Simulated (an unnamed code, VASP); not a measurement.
**One calculation of Zr2BP, two programs**

Contents of INCAR:

```
SYSTEM = Zr2BP
PREC = Accurate
ENCUT = 420
EDIFF = 1E-6
ISMEAR = 0
SIGMA = 0.1
LREAL = .FALSE.
LASPH = .TRUE.
NELM = 200
ALGO = Normal
ISIF = 2
LWAVE = .FALSE.
LCHARG = .FALSE.
ISPIN = 2
MAGMOM = 1 1 0 0
LORBIT = 11
LMAXMIX = 4
LDIPOL = .TRUE.
IDIPOL = 3
DIPOL = 0.5 0.5 0.291
GGA = PE
NBANDS = 28
GGA_COMPAT = .FALSE.
NELMDL = -8
```

File KPOINTS:

```
Automatic mesh
0
G
  4 4 1
  0 0 0
```

Contents of POSCAR:

```
Zr2BP
1.0
    4.6406270733      0.0000000000      0.0000000000
    0.0000000000      4.6406270733      0.0000000000
    0.0000000000      0.0000000000     29.4854011200
Zr B P
2 1 1
Direct
    0.5000000000      0.5000000000      0.2964612238
    0.0000000000      0.0000000000      0.2964612238
    0.0000000000      0.5000000000      0.3105844497
    0.5000000000      0.0000000000      0.2589666930
```

Input for the unnamed code:

```yaml
crystal:
  lattice:
    - [4.6406270733, 0.0, 0.0]
    - [0.0, 4.6406270733, 0.0]
    - [0.0, 0.0, 29.48540112]
  atoms:
    - { symbol: Zr, position: [0.5, 0.5, 0.2964612238], spin: 1.0 }
    - { symbol: Zr, position: [0.0, 0.0, 0.2964612238], spin: 1.0 }
    - { symbol: B, position: [0.0, 0.5, 0.3105844497] }
    - { symbol: P, position: [0.5, 0.0, 0.258966693] }
  periodic: [true, true, false]
basis:
  ecutwfc: 420
kpoints:
  mp_grid: { grid: [4, 4, 1] }
hamiltonian:
  xc: pbe
scf:
  occupations: { method: gaussian, width: 0.1 }
  lower_state_search: "off"
output:
  forces: true
  stress: true
  eigenvalues: true
  populations: true
magnetization:
  spin_polarized: true
```

Alike in both runs: task single point; functional PBE; k mesh 4 × 4 × 1; occupations gaussian, width 0.1 eV; collinear spin.

|  | VASP | unnamed code |
| --- | --- | --- |
| version | VASP 6.6.1 | unnamed code |
| potentials or method | VASP PAW PBE potentials, release 64 (Zr_sv, B, P), cutoff 420 eV | scalar-relativistic, plane waves, PAW |
| valence electrons in the cell | 32 | 32 |

```tsv
	VASP	unnamed code	unnamed code less VASP
gap on the k mesh at the Fermi level (eV)	none	none	-
rms of the force components (eV/Å)	0.004	0.002	-0.0019
net moment per atom (μB)	0.00	0.00	0.000
```

Atom by atom the forces differ by 0.004 eV/Å (rms over components). A gap of «none» marks a metal or a gap that the smearing closes. The functional is the same, so the differences come from potentials, cutoffs and numerics. The unnamed code's warnings: seeded moment not kept.

How long it took:

|  | unnamed code | VASP |
| --- | --- | --- |
| wall time | 37 s | not given |
| run on | 1 thread | 1 core |
| processor | Arm Neoverse V1 | AMD EPYC 7R13 |
| launch command | `dft run input.yaml --threads 1 --pin off --max-ram 2048MiB --backend cpu --events-out ev --progress --plain --runs-dir out` | `mpirun -np 1 vasp_std > vasp.out` |

Each time is that of a single run on a shared host, so it is rough. A run may also have computed things that aren't shown. The unnamed code was a development build.
